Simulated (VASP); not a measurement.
Write the native input for VASP 6.6.1 that does the following.

| Item | Value |
| --- | --- |
| Task | single point |
| Functional | PBE |
| Potentials or basis | VASP PAW PBE potentials, release 64 (Ga_d, Sb) |
| Cutoff | 500 eV |
| k mesh | 6 × 6 × 2 |
| Occupations | gaussian, width 0.1 eV |
| Spin | no spin polarisation |
| Dipole correction | no |
| Further INCAR settings | ALGO = Normal; EDIFF = 1e-06; NBANDS = 38 |

The structure of GaSb3 lies in POSCAR:

```
GaSb3
1.0
    5.2872901276      0.0000000000      0.0000000000
   -2.6436450638      4.5789275677      0.0000000000
    0.0000000000      0.0000000000      9.2370264073
Ga Sb
2 6
Direct
    0.3333333333      0.6666666667      0.2500000000
    0.6666666667      0.3333333333      0.7500000000
    0.0000000000      0.0000000000      0.2500000000
    0.0000000000      0.0000000000      0.7500000000
    0.3333333333      0.6666666667      0.5833000000
    0.6666666667      0.3333333333      0.0833000000
    0.3333333333      0.6666666667      0.9167000000
    0.6666666667      0.3333333333      0.4167000000
```

The input as run:

INCAR

```
SYSTEM = GaSb3
PREC = Accurate
ENCUT = 500
EDIFF = 1E-6
ISMEAR = 0
SIGMA = 0.1
LREAL = .False.
LASPH = .True.
NELM = 120
ALGO = Normal
ISIF = 2
LWAVE = .False.
LCHARG = .False.
GGA = PE
NBANDS = 38
GGA_COMPAT = .False.
```

KPOINTS

```
Automatic mesh
0
Gamma
  6 6 2
  0 0 0
```

Potentials or basis: VASP PAW PBE potentials, release 64 (Ga_d, Sb).

Run with:

```sh
$ cat potpaw_PBE.64/Ga_d/POTCAR potpaw_PBE.64/Sb/POTCAR > POTCAR
$ mpirun -np 1 vasp_std > vasp.out
```

It gave:

| Item | Value |
| --- | --- |
| Pressure | -2.2 GPa |
| Largest force | 0.212 eV/Å |
| Band gap on the k mesh | zero (bands 28 and 29 overlap by 1.64 eV) |

Caveat: spin-orbit coupling is left out, which moves the levels of the heavy elements.

Run time: 120 s on 1 thread of Intel Xeon 8259CL, with other jobs on the host, peak memory 0.37 GiB.
